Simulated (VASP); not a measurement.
# BeGa3: single point with PBE

Crystal: BeGa3.

```xyz
4
Lattice="-2.0436 2.0436 3.7907 2.0436 -2.0436 3.7907 2.0436 2.0436 -3.7907" Properties=species:S:1:pos:R:3 pbc="T T T"
Be    0.0000    0.0000    0.0000
Ga    0.0000    2.0436    1.8953
Ga    2.0436    0.0000    1.8953
Ga    0.0000    0.0000    3.7907
```

| Quantity | Value |
| --- | --- |
| Program | VASP 6.6.1 |
| Task | single point |
| Functional | PBE |
| Potentials or basis | VASP PAW PBE potentials, release 64 (Be, Ga_d) |
| Cutoff | 600 eV |
| k mesh | 6 × 6 × 6 |
| Occupations | gaussian, width 0.1 eV |
| Spin | no spin polarisation |

The pressure is 0.0 GPa and the band gap on the k mesh is zero (an odd number of electrons rules out a gap without spin polarisation).

Stress tensor (GPa, compression positive):
```
 0.13  0.00  0.00
 0.00  0.13  0.00
 0.00  0.00 -0.26
```

Levels at points of the mesh, in eV from the Fermi level:
```csv
k point,band 17,band 18,band 19,band 20,band 21,band 22,band 23,band 24,band 25,band 26
"(0.00, 0.00, 0.00)",-1.93,-0.83,-0.66,-0.26,-0.26,0.00,0.00,1.23,1.33,1.76
"(0.50, 0.00, 0.00)",-8.23,-3.51,-2.95,0.05,0.26,0.52,1.29,5.00,5.29,5.66
"(0.50, 0.50, 0.00)",-6.97,-4.89,-4.42,-4.18,-2.99,2.84,3.03,3.68,4.48,8.46
"(0.50, 0.50, 0.50)",-8.47,-3.02,-3.02,-2.34,-0.80,5.35,6.15,6.15,6.28,7.48
```

It used 94 s of CPU time on 1 thread of Intel Xeon 8481C, with other jobs on the host.
